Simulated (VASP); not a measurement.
Input of a VASP 6.6.1 run:

File INCAR:

```
  ALGO = Normal
  EDIFF = 1E-7
  EDIFFG = -0.04
  ENCUT = 600
  GGA = PE
  GGA_COMPAT = False
  IBRION = 2
  ISIF = 3
  ISMEAR = 0
  LASPH = True
  LCHARG = False
  LREAL = False
  LWAVE = False
  NELM = 120
  NELMIN = 4
  NSW = 90
  PREC = Accurate
  SIGMA = 0.1
```

File KPOINTS:

```
k-points
0
Gamma
  6 6 2
```

POSCAR

```
SiHC
1.0
    2.8521895100      0.0000000000      0.0000000000
   -1.4260947600      2.4700685700      0.0000000000
    0.0000000000      0.0000000000      9.3383808400
Si H C
2 2 2
Direct
    0.0000000000      0.0000000000      0.0008180000
    0.0000000000      0.0000000000      0.5008180000
    0.6666666700      0.3333333300      0.7444689900
    0.3333333300      0.6666666700      0.2444689900
    0.6666666700      0.3333333300      0.0993530000
    0.3333333300      0.6666666700      0.5993530000
```

Potentials or basis: VASP PAW PBE potentials, release 64 (Si, H, C).

The run is started by

```sh
$ cat potpaw_PBE.64/Si/POTCAR potpaw_PBE.64/H/POTCAR potpaw_PBE.64/C/POTCAR > POTCAR
$ mpirun -np 1 vasp_std > vasp.out
```

Task: What does it give for the relaxed cell?

Result: a = 3.184 Å, b = 3.184 Å, c = 6.695 Å, α = 90.00°, β = 90.00°, γ = 120.00°.

Task: Predict the relaxed volume.

Result: 9.80 Å³/atom.

Step by step:
```csv
step,energy change (eV),largest force (eV/Å),pressure (GPa),volume (Å³)
1,0.0000,1.8469,-1.71,65.79
2,-1.5264,1.8971,3.01,64.49
3,-3.3006,1.2091,-0.48,58.20
4,-3.7717,1.2838,3.76,57.48
5,-5.0090,1.9542,2.95,55.26
6,-4.7082,3.2219,0.15,54.26
7,-5.0344,2.2124,2.11,55.07
8,-5.1572,2.4312,0.94,54.96
9,-5.2564,3.3290,-0.37,54.65
10,-5.2923,2.9303,-0.42,54.77
11,-5.5274,2.9054,0.06,54.70
12,-5.8677,2.9598,3.92,54.43
13,-6.1189,2.2645,4.06,54.70
14,-6.5624,0.8514,3.94,55.49
15,-6.5365,1.8716,0.10,57.03
16,-6.6527,1.1774,2.41,56.34
17,-6.7249,0.4277,1.49,57.00
18,-6.7271,0.2497,1.37,57.14
19,-6.7326,0.1906,0.92,57.35
20,-6.7388,0.0813,-0.35,57.96
21,-6.7388,0.0804,-0.27,57.92
22,-6.7404,0.0623,0.07,57.91
23,-6.7416,0.0786,0.66,57.89
24,-6.7428,0.0801,0.39,58.10
25,-6.7430,0.1263,0.25,58.21
26,-6.7439,0.0945,0.11,58.39
27,-6.7447,0.0244,-0.19,58.80
```

Caveat: the k points lie up to 0.47 Å⁻¹ apart in the final cell, too coarse for converged energies and pressures of a metal; a cell axis changed by over 15 % at a fixed basis, so the end point is rough.

Time and hardware: the PBE cell relaxation behind this (6 atoms in its input) took 9.7 min on one MPI rank of AMD EPYC 7R13. The host was shared with other jobs.
